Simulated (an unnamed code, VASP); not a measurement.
**Two plane-wave programs on HfB2**

```
CELL_PARAMETERS angstrom
1.56586 0.90405 4.14767
-1.56586 0.90405 4.14767
0.00000 -1.80810 4.14767
ATOMIC_POSITIONS crystal
Hf 0.00000 0.00000 0.00000
B 0.81101 0.81101 0.81101
B 0.18899 0.18899 0.18899
```

Alike in both runs: task relaxation of cell and atoms; functional PBE; k mesh 18 × 18 × 18; occupations gaussian, width 0.1 eV; no spin polarisation.

|  | VASP | unnamed code |
| --- | --- | --- |
| version | VASP 6.6.1 | unnamed code |
| potentials or method | VASP PAW PBE potentials, release 64 (Hf_pv, B) | scalar-relativistic, plane waves, PAW |
| plane-wave cutoff (eV) | 500 | 420 |
| valence electrons in the cell | 16 | 32 |

The unnamed code gave:

* gap on the k mesh at the Fermi level, each at its own relaxed structure (eV): none
* relaxed volume (Å³/atom): 11.75
* relaxed length of the cell vector where the two differ most in proportion (Å): 4.526

Task: Which values does VASP return?

Result: gap on the k mesh at the Fermi level, each at its own relaxed structure (eV): none; relaxed volume (Å³/atom): 11.73; relaxed length of the cell vector where the two differ most in proportion (Å): 4.526.

A gap of «none» marks a metal or a gap that the smearing closes. VASP's potentials hold 16 valence electrons a cell and the unnamed code's 32, so a difference there can come from the potentials and not from the codes.

Spin-orbit coupling is off throughout.

How long it took:

|  | VASP | unnamed code |
| --- | --- | --- |
| wall time | not given | 151 s |
| run on | 1 core | 1 thread |
| processor | virtual AMD Turin | not recorded |
| launch command | `mpirun -np 1 vasp_std > vasp.out` | `dft run input.yaml --threads 1 --pin off --max-ram 2560MiB --backend cpu --events-out ev --progress --plain --runs-dir out` |

Each run was timed once on a host shared with other jobs, which can slow it. The unnamed code's time covers its whole relaxation, of 3 steps. The unnamed code was a development build. These times show the scale of the cost.
